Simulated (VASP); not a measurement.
Wanted: the native input for a VASP 6.6.1 run.

| Property | Result |
| --- | --- |
| Task | single point |
| Functional | PBE |
| Potentials or basis | VASP PAW PBE potentials, release 64 (Fe) |
| Cutoff | 520 eV |
| k mesh | 12 × 12 × 6 |
| Occupations | fermi-dirac, width 0.1 eV |
| Spin | no spin polarisation |
| Dipole correction | no |
| Further INCAR settings | ALGO = Normal; EDIFF = 1e-06; NBANDS = 15 |

The structure of Fe lies in POSCAR:

```
Fe
1.0
    0.0000000000      1.7545000000      1.7545000000
    1.7545000000      0.0000000000      1.7545000000
    3.5090000000      3.5090000000      0.0000000000
Fe
2
Direct
    0.0000000000      0.0000000000      0.0000000000
    0.0000000000      0.0000000000      0.5000000000
```

One way to write it, as run:

INCAR

```
  ALGO = Normal
  EDIFF = 1E-6
  ENCUT = 520
  GGA = PE
  ISIF = 2
  ISMEAR = -1
  LASPH = True
  LCHARG = False
  LREAL = False
  LWAVE = False
  NBANDS = 15
  NELM = 80
  PREC = Accurate
  SIGMA = 0.1
```

KPOINTS

```
k-points
0
Gamma
  12 12 6
```

Potentials or basis: VASP PAW PBE potentials, release 64 (Fe).

The run is started by

```bash
$ cat potpaw_PBE.64/Fe/POTCAR > POTCAR
$ mpirun -np 1 vasp_std > vasp.out
```

Results of the run:

```json
{"Pressure": "-13.1 GPa", "Band gap on the k mesh": "zero (band 8 reaches 7.13 eV, above the bottom of band 9 at 5.57 eV)"}
```

Caveat: the run has no spin polarisation.

Wall time 18 s on 1 thread of AMD EPYC 9R14 (Zen 4) (shared host), peak memory 0.12 GiB.
